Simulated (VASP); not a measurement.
# CoSi8Ni3 (Pm-3m) in VASP: a series of runs

CoSi8Ni3 is run at these levels: PBE; tasks: single point.

All numbers are computed with VASP 6.6.1; they aren't measurements. Logs are shortened: lines on timing, memory, paths and dates and some standing lists are left out, and cuts for length are marked.

### Step 1. The cell of the first run

It takes space group Pm-3m (No. 221, cubic). The conventional cell has a = 5.410 Å, b = 5.410 Å, c = 5.410 Å, α = 90.00°, β = 90.00°, γ = 90.00°. Within 3.1 Å of Co (site symmetry m-3m) lie 8 Si at 2.32 Å. Within 3.1 Å of Si (site symmetry 3m) lie 1 Co at 2.32 Å and 3 Ni at 2.35 Å and 6 Si at 2.68 to 2.73 Å. Within 3.1 Å of Ni (site symmetry 4/mmm) lie 8 Si at 2.35 Å.

### Step 2. Single point, PBE

Contents of INCAR:

```
  ALGO = Normal
  EDIFF = 1E-6
  ENCUT = 520
  GGA = PE
  ISIF = 2
  ISMEAR = 0
  LASPH = True
  LCHARG = True
  LELF = True
  LREAL = False
  LVHAR = True
  LWAVE = False
  NBANDS = 48
  NELM = 100
  PREC = Accurate
  SIGMA = 0.1
```

Contents of KPOINTS:

```
k-points
0
Gamma
  8 8 8
```

Contents of POSCAR:

```
CoSi8Ni3
1.0
    5.4096442491      0.0000000000      0.0000000000
    0.0000000000      5.4096442491      0.0000000000
    0.0000000000      0.0000000000      5.4096442491
Co Si Ni
1 8 3
Direct
    0.5000000000      0.5000000000      0.5000000000
    0.7480228754      0.2519771246      0.2519771246
    0.2519771246      0.2519771246      0.7480228754
    0.7480228754      0.7480228754      0.7480228754
    0.2519771246      0.7480228754      0.2519771246
    0.2519771246      0.7480228754      0.7480228754
    0.7480228754      0.7480228754      0.2519771246
    0.2519771246      0.2519771246      0.2519771246
    0.7480228754      0.2519771246      0.7480228754
    0.5000000000      0.0000000000      0.0000000000
    0.0000000000      0.0000000000      0.5000000000
    0.0000000000      0.5000000000      0.0000000000
```

Potentials or basis: VASP PAW PBE potentials, release 64 (Co, Si, Ni).

Launch:

```bash
$ cat potpaw_PBE.64/Co/POTCAR potpaw_PBE.64/Si/POTCAR potpaw_PBE.64/Ni/POTCAR > POTCAR
$ mpirun -np 1 vasp_std > vasp.out
```

OUTCAR:

```text
EDIFF = 1E-6
   ENCUT = 520
   GGA = PE
   ISIF = 2
   ISMEAR = 0
   LASPH = True
   LREAL = False
   NELM = 100
   PREC = Accurate

 ion  position               nearest neighbor table
   1  0.500  0.500  0.500-   2 2.32   3 2.32   4 2.32   5 2.32   6 2.32   7 2.32   8 2.32   9 2.32

   2  0.748  0.252  0.252-   1 2.32  10 2.35  11 2.35  12 2.35   7 2.68   8 2.68   9 2.68   8 2.73
                             9 2.73   7 2.73
   3  0.252  0.252  0.748-   1 2.32  10 2.35  11 2.35  12 2.35   6 2.68   8 2.68   9 2.68   8 2.73
                             6 2.73   9 2.73
   4  0.748  0.748  0.748-   1 2.32  10 2.35  11 2.35  12 2.35   6 2.68   7 2.68   9 2.68   9 2.73
                             7 2.73   6 2.73
   5  0.252  0.748  0.252-   1 2.32  10 2.35  11 2.35  12 2.35   6 2.68   7 2.68   8 2.68   8 2.73
                             6 2.73   7 2.73
   6  0.252  0.748  0.748-   1 2.32  10 2.35  11 2.35  12 2.35   3 2.68   4 2.68   5 2.68   5 2.73
                             3 2.73   4 2.73
   7  0.748  0.748  0.252-   1 2.32  10 2.35  11 2.35  12 2.35   2 2.68   4 2.68   5 2.68   2 2.73
                             5 2.73   4 2.73
   8  0.252  0.252  0.252-   1 2.32  10 2.35  11 2.35  12 2.35   2 2.68   3 2.68   5 2.68   3 2.73
                             5 2.73   2 2.73
   9  0.748  0.252  0.748-   1 2.32  10 2.35  11 2.35  12 2.35   2 2.68   3 2.68   4 2.68   2 2.73
                             3 2.73   4 2.73
  10  0.500  0.000  0.000-   2 2.35   3 2.35   4 2.35   5 2.35   6 2.35   7 2.35   8 2.35   9 2.35

  11  0.000  0.000  0.500-   2 2.35   3 2.35   4 2.35   5 2.35   6 2.35   7 2.35   8 2.35   9 2.35

  12  0.000  0.500  0.000-   2 2.35   3 2.35   4 2.35   5 2.35   6 2.35   7 2.35   8 2.35   9 2.35

  LATTYP: Found a simple cubic cell.
 ALAT       =     5.4096442491

  Lattice vectors:

 A1 = (   5.4096442491,   0.0000000000,   0.0000000000)
 A2 = (   0.0000000000,   5.4096442491,   0.0000000000)
 A3 = (   0.0000000000,   0.0000000000,   5.4096442491)

Analysis of symmetry for initial positions (statically):
=====================================================================
 Subroutine PRICEL returns:
 Original cell was already a primitive cell.

 Routine SETGRP: Setting up the symmetry group for a
 simple cubic supercell.

 Subroutine GETGRP returns: Found 48 space group operations
 (whereof 48 operations were pure point group operations)
 out of a pool of 48 trial point group operations.

The static configuration has the point symmetry O_h .

Analysis of symmetry for dynamics (positions and initial velocities):
=====================================================================
 Subroutine PRICEL returns:
 Original cell was already a primitive cell.

 Routine SETGRP: Setting up the symmetry group for a
 simple cubic supercell.

 Subroutine GETGRP returns: Found 48 space group operations
 (whereof 48 operations were pure point group operations)
 out of a pool of 48 trial point group operations.

The dynamic configuration has the point symmetry O_h .

 Subroutine INISYM returns: Found 48 space group operations
 (whereof 48 operations are pure point group operations),
 and found     1 'primitive' translations

----------------------------------------------------------------------------------------

                                     Primitive cell

  volume of cell :     158.3092

  direct lattice vectors                    reciprocal lattice vectors
     5.409644249  0.000000000  0.000000000     0.184855039  0.000000000  0.000000000
     0.000000000  5.409644249  0.000000000     0.000000000  0.184855039  0.000000000
     0.000000000  0.000000000  5.409644249     0.000000000  0.000000000  0.184855039

  length of vectors
     5.409644249  5.409644249  5.409644249     0.184855039  0.184855039  0.184855039

  position of ions in fractional coordinates (direct lattice)
     0.500000000  0.500000000  0.500000000
     0.748022875  0.251977125  0.251977125
     0.251977125  0.251977125  0.748022875
     0.748022875  0.748022875  0.748022875
     0.251977125  0.748022875  0.251977125
     0.251977125  0.748022875  0.748022875
     0.748022875  0.748022875  0.251977125
     0.251977125  0.251977125  0.251977125
     0.748022875  0.251977125  0.748022875
     0.500000000  0.000000000  0.000000000
     0.000000000  0.000000000  0.500000000
     0.000000000  0.500000000  0.000000000

  ion indices of the primitive-cell ions
   primitive index   ion index
                 1           1
                 2           2
                 3           3
                 4           4
                 5           5
                 6           6
                 7           7
                 8           8
                 9           9
                10          10
                11          11
                12          12

----------------------------------------------------------------------------------------

 KPOINTS: k-points

Automatic generation of k-mesh.
 Grid dimensions read from file:
 generate k-points for:    8    8    8

 Generating k-lattice:

  Cartesian coordinates                     Fractional coordinates (reciprocal lattice)
     0.023106880  0.000000000  0.000000000     0.125000000  0.000000000  0.000000000
     0.000000000  0.023106880  0.000000000     0.000000000  0.125000000  0.000000000
     0.000000000  0.000000000  0.023106880     0.000000000  0.000000000  0.125000000

  Length of vectors
     0.023106880  0.023106880  0.023106880

  Shift w.r.t. Gamma in fractional coordinates (k-lattice)
     0.000000000  0.000000000  0.000000000

 Subroutine IBZKPT returns following result:
 ===========================================

 Found     35 irreducible k-points:

 Following reciprocal coordinates:
            Coordinates               Weight
  0.000000  0.000000  0.000000      1.000000
  0.125000  0.000000  0.000000      6.000000
  0.250000  0.000000  0.000000      6.000000
  0.375000  0.000000  0.000000      6.000000
  0.500000  0.000000  0.000000      3.000000
  0.125000  0.125000  0.000000     12.000000
[... 16 lines left out ...]
  0.375000  0.375000  0.125000     24.000000
  0.500000  0.375000  0.125000     24.000000
 [... further k-points ...]
   k-points           NKPTS =     35   k-points in BZ     NKDIM =     35   number of bands    NBANDS=     48
   number of dos      NEDOS =    301   number of ions     NIONS =     12
   total plane-waves  NPLWV =  64000
   dimension x,y,z NGX =    40 NGY =   40 NGZ =   40
   dimension x,y,z NGXF=    80 NGYF=   80 NGZF=   80
   ions per type =               1   8   3
   NGX,Y,Z   is equivalent  to a cutoff of  12.29, 12.29, 12.29 a.u.
   NGXF,Y,Z  is equivalent  to a cutoff of  24.59, 24.59, 24.59 a.u.
 SYSTEM =  unknown system
   PREC   = accura    normal or accurate (medium, high low for compatibility)
   ISTART =      0    job   : 0-new  1-cont  2-samecut
   ICHARG =      2    charge: 1-file 2-atom 10-const
   ISPIN  =      1    spin polarized calculation?
   LNONCOLLINEAR =      F non collinear calculations
   LSORBIT =      F    spin-orbit coupling
   LASPH  =      T    aspherical Exc in radial PAW
   ENCUT  =  520.0 eV  38.22 Ry    6.18 a.u.  10.06 10.06 10.06*2*pi/ulx,y,z
   NELM   =    100;   NELMIN=  2; NELMDL= -5     # of ELM steps
   EDIFF  = 0.1E-05   stopping-criterion for ELM
   LREAL  =      F    real-space projection
   EDIFFG = 0.1E-04   stopping-criterion for IOM
   NSW    =      0    number of steps for IOM
   IBRION =     -1    ionic relax: 0-MD 1-quasi-New 2-CG
   NFREE  =      0    steps in history (QN), initial steepest desc. (CG)
   ISIF   =      2    stress and relaxation
   ISYM   =      2    0-nonsym 1-usesym 2-fastsym
   POTIM  = 0.5000    time-step for ionic-motion
   TEBEG  =    0.0;   TEEND  =   0.0 temperature during run
   PSTRESS=    0.0 pullay stress
   NELECT =      71.0000    total number of electrons
   NUPDOWN=      -1.0000    fix difference up-down
   EMIN   =  10.00;   EMAX   =-10.00  energy-range for DOS
   EFERMI =   0.00;   METHOD = LEGACY
   ISMEAR =     0;   SIGMA  =   0.10  broadening in eV -4-tet -1-fermi 0-gaus
   EFERMI_NEDOS =   21; number of points for ismear=-14 and -15
   IALGO  =     38    algorithm
   IMIX   =      4    mixing-type and parameters
     AMIX     =   0.40;   BMIX     =  1.00
     AMIX_MAG =   1.60;   BMIX_MAG =  1.00
  volume/ion in A,a.u.               =      13.19        89.03
  Fermi-wavevector in a.u.,A,eV,Ry     =   1.253119  2.368051 21.365320  1.570307
  Thomas-Fermi vector in A             =   2.386987
   LORBIT       =      0    0 simple, 1 ext, 2 COOP (PROOUT), +10 PAW based schemes
   GGA     = PE    functional components
   LHFCALC =     F    Hartree Fock is set to
   AEXX    =    0.0000 exact exchange contribution
   IVDW    =     0    specifies the selected vdW correction
   LEPSILON=     F    determine dielectric tensor
   LRPA    =     F    only Hartree local field effects (RPA)
 non-spin polarized calculation
 Gauss-broadening in eV      SIGMA  =   0.10
  energy-cutoff  :      520.00
  volume of cell :      158.31
 maximum number of plane-waves:      4337
   NGX = 21   NGY = 21   NGZ = 21

 number of electron      71.0000022 magnetization

 Free energy of the ion-electron system (eV)
  ---------------------------------------------------
  ext. energy  EPLUGINS =         0.00000000
  ---------------------------------------------------
  free energy    TOTEN  =       -71.71627036 eV

  energy without entropy =      -71.69741540  energy(sigma->0) =      -71.70684288

 E-fermi :  10.3666     XC(G=0): -11.5859

 val. band max:       10.3238570547   @ k =   0.1250   0.0000   0.0000
 cond. band min:      10.3819021846   @ k =   0.5000   0.1250   0.0000
 fundamental gap:      0.0580451299
 Fermi energy:        10.3665814442

 k-point     1 :       0.0000    0.0000    0.0000
  band No.  band energies     occupation
      1      -3.3588      2.00000
      2       0.6172      2.00000
      3       0.6172      2.00000
      4       0.6172      2.00000
      5       2.4136      2.00000
      6       2.4136      2.00000
[... 39 lines left out ...]
     46      12.8154      0.00000
     47      15.1666      0.00000

 k-point     2 :       0.1250    0.0000    0.0000
  band No.  band energies     occupation
      1      -3.2816      2.00000
      2       0.1253      2.00000
      3       0.6780      2.00000
      4       0.6780      2.00000
      5       2.4860      2.00000
      6       2.5883      2.00000
[... 39 lines left out ...]
     46      13.8033      0.00000
     47      14.4038      0.00000

 k-point     3 :       0.2500    0.0000    0.0000
  band No.  band energies     occupation
      1      -3.0508      2.00000
      2      -0.6973      2.00000
      3       0.8585      2.00000
      4       0.8585      2.00000
      5       2.5346      2.00000
      6       2.5346      2.00000
[... 39 lines left out ...]
     46      14.9966      0.00000
     47      14.9966      0.00000

 k-point     4 :       0.3750    0.0000    0.0000
  band No.  band energies     occupation
      1      -2.6690      2.00000
      2      -1.4762      2.00000
      3       1.1528      2.00000
      4       1.1528      2.00000
      5       2.0266      2.00000
      6       2.0266      2.00000
[... 939 lines left out ...]
     46      14.3249      0.00000
     47      14.3590      0.00000

 k-point    23 :       0.3750    0.3750    0.1250
  band No.  band energies     occupation
      1      -1.9212      2.00000
      2      -0.7800      2.00000
      3      -0.7493      2.00000
      4       0.3128      2.00000
      5       1.3024      2.00000
      6       2.2009      2.00000
[... 39 lines left out ...]
     46      15.0003      0.00000
     47      15.0762      0.00000

 k-point    24 :       0.5000    0.3750    0.1250
  band No.  band energies     occupation
      1      -1.4223      2.00000
      2      -1.3940      2.00000
      3      -0.2944      2.00000
      4      -0.2676      2.00000
      5       1.6870      2.00000
      6       1.7351      2.00000
[... 39 lines left out ...]
     46      14.0313      0.00000
     47      14.9894      0.00000

 [... further k-points ...]

 [bands above 47 left out]

------------------------ aborting loop because EDIFF is reached ----------------------------------------

  FORCE on cell =-STRESS in cart. coord.  units (eV):
  Direction    XX          YY          ZZ          XY          YZ          ZX
  --------------------------------------------------------------------------------------
  -------------------------------------------------------------------------------------
  Total        0.0027086      0.0027086      0.0027086      0.0000000      0.0000000      0.0000000
  in kB        0.0274126      0.0274126      0.0274126      0.0000000      0.0000000      0.0000000
  external PRESSURE =       0.0274126 kB  Pullay stress =       0.0000000 kB

 VOLUME and BASIS-vectors are now :
 -----------------------------------------------------------------------------
  energy-cutoff  :      520.00
  volume of cell :      158.31
      direct lattice vectors                 reciprocal lattice vectors
     5.409644249  0.000000000  0.000000000     0.184855039  0.000000000  0.000000000
     0.000000000  5.409644249  0.000000000     0.000000000  0.184855039  0.000000000
     0.000000000  0.000000000  5.409644249     0.000000000  0.000000000  0.184855039

 POSITION                                       TOTAL-FORCE (eV/Angst)
 -----------------------------------------------------------------------------------
      2.70482      2.70482      2.70482         0.000000      0.000000      0.000000
      4.04654      1.36311      1.36311         0.001140     -0.001140     -0.001140
      1.36311      1.36311      4.04654        -0.001140     -0.001140      0.001140
      4.04654      4.04654      4.04654         0.001140      0.001140      0.001140
      1.36311      4.04654      1.36311        -0.001140      0.001140     -0.001140
      1.36311      4.04654      4.04654        -0.001140      0.001140      0.001140
      4.04654      4.04654      1.36311         0.001140      0.001140     -0.001140
      1.36311      1.36311      1.36311        -0.001140     -0.001140     -0.001140
      4.04654      1.36311      4.04654         0.001140     -0.001140      0.001140
      2.70482      0.00000      0.00000         0.000000      0.000000      0.000000
      0.00000      0.00000      2.70482         0.000000      0.000000      0.000000
      0.00000      2.70482      0.00000         0.000000      0.000000      0.000000
 -----------------------------------------------------------------------------------
    total drift:                               -0.000000      0.000000     -0.000000

  FREE ENERGIE OF THE ION-ELECTRON SYSTEM (eV)
  ---------------------------------------------------
  free  energy   TOTEN  =       -71.7162703616 eV

  energy  without entropy=      -71.6974153960  energy(sigma->0) =      -71.70684288
```

Run time: 5.8 min. Hardware: 1 thread of Intel Xeon Platinum 8259CL at 2.50GHz (Skylake/Cascade Lake), shared host; peak memory 0.39 GiB.

Results:

```yaml
Free_energy: -71.7163 eV
Pressure: 0.0 GPa
```

Spin polarisation is off, so any magnetic state and its effect on volume and gap are missing.

### Step 3. Single point, PBE, collinear spin, ferromagnetic start

This run uses another cell than the first one, of 13.51 Å³/atom, 1.024 times its volume.

Contents of INCAR:

```
  PREC = Accurate
  ENCUT = 520
  EDIFF = 1E-6
  ISMEAR = 0
  SIGMA = 0.1
  LREAL = False
  LASPH = True
  NELM = 150
  ALGO = Normal
  ISIF = 2
  LWAVE = False
  LCHARG = False
  ISPIN = 2
  MAGMOM = 3 0 0 0 0 0 0 0 0 2 2 2
  LORBIT = 11
  LMAXMIX = 4
  GGA = PE
  NBANDS = 52
```

Contents of KPOINTS:

```
Automatic mesh
0
Gamma
  4 4 4
```

Contents of POSCAR:

```
CoSi8Ni3
1.0
    5.4533193600      0.0000000000      0.0000000000
    0.0000000000      5.4533193600      0.0000000000
    0.0000000000      0.0000000000      5.4533193600
Co Si Ni
1 8 3
Direct
    0.5000000000      0.5000000000      0.5000000000
    0.7500000000      0.2500000000      0.2500000000
    0.2500000000      0.2500000000      0.7500000000
    0.7500000000      0.7500000000      0.7500000000
    0.2500000000      0.7500000000      0.2500000000
    0.2500000000      0.7500000000      0.7500000000
    0.7500000000      0.7500000000      0.2500000000
    0.2500000000      0.2500000000      0.2500000000
    0.7500000000      0.2500000000      0.7500000000
    0.5000000000      0.0000000000      0.0000000000
    0.0000000000      0.0000000000      0.5000000000
    0.0000000000      0.5000000000      0.0000000000
```

Potentials or basis: VASP PAW PBE potentials, release 64 (Co, Si, Ni).

Launch:

```bash
$ cat potpaw_PBE.64/Co/POTCAR potpaw_PBE.64/Si/POTCAR potpaw_PBE.64/Ni/POTCAR > POTCAR
$ mpirun -np 1 vasp_std > vasp.out
```

Wall time 3.8 min (1 thread of Intel Xeon Platinum 8259CL at 2.50GHz (Skylake/Cascade Lake), shared host); peak memory 0.37 GiB.

It converged, with:

```
Free energy                                           : -71.7273 eV
Pressure                                              : -3.2 GPa
Net moment                                            : 0.00 μB per cell
Valence electrons inside the program's atomic spheres : Co 8.71; Si 1.57; Ni 9.74
```

Levels at points of the mesh, in eV from the Fermi level:
Spin up:
| k point | band 33 | band 34 | band 35 | band 36 | band 37 | band 38 | band 39 | band 40 |
| --- | --- | --- | --- | --- | --- | --- | --- | --- |
| (0.00, 0.00, 0.00) | -2.16 | -0.40 | -0.10 | -0.10 | -0.10 | 1.69 | 1.77 | 1.77 |
| (0.50, 0.00, 0.00) | -1.49 | -1.30 | -1.30 | -1.21 | -0.42 | 0.11 | 2.13 | 2.26 |
| (0.50, 0.50, 0.00) | -1.04 | -0.92 | -0.92 | -0.49 | 1.10 | 1.10 | 1.41 | 1.44 |
| (0.50, 0.50, 0.50) | -1.28 | -1.12 | -1.12 | -1.12 | 1.85 | 1.85 | 1.85 | 1.85 |
Spin down:
```tsv
k point	band 33	band 34	band 35	band 36	band 37	band 38	band 39	band 40
(0.00, 0.00, 0.00)	-2.16	-0.40	-0.10	-0.10	-0.10	1.69	1.77	1.77
(0.50, 0.00, 0.00)	-1.49	-1.30	-1.30	-1.21	-0.42	0.11	2.13	2.26
(0.50, 0.50, 0.00)	-1.04	-0.92	-0.92	-0.49	1.10	1.10	1.41	1.44
(0.50, 0.50, 0.50)	-1.28	-1.12	-1.12	-1.12	1.85	1.85	1.85	1.85
```

Caveat: the starting moments collapsed, and a magnetic state may lie lower.
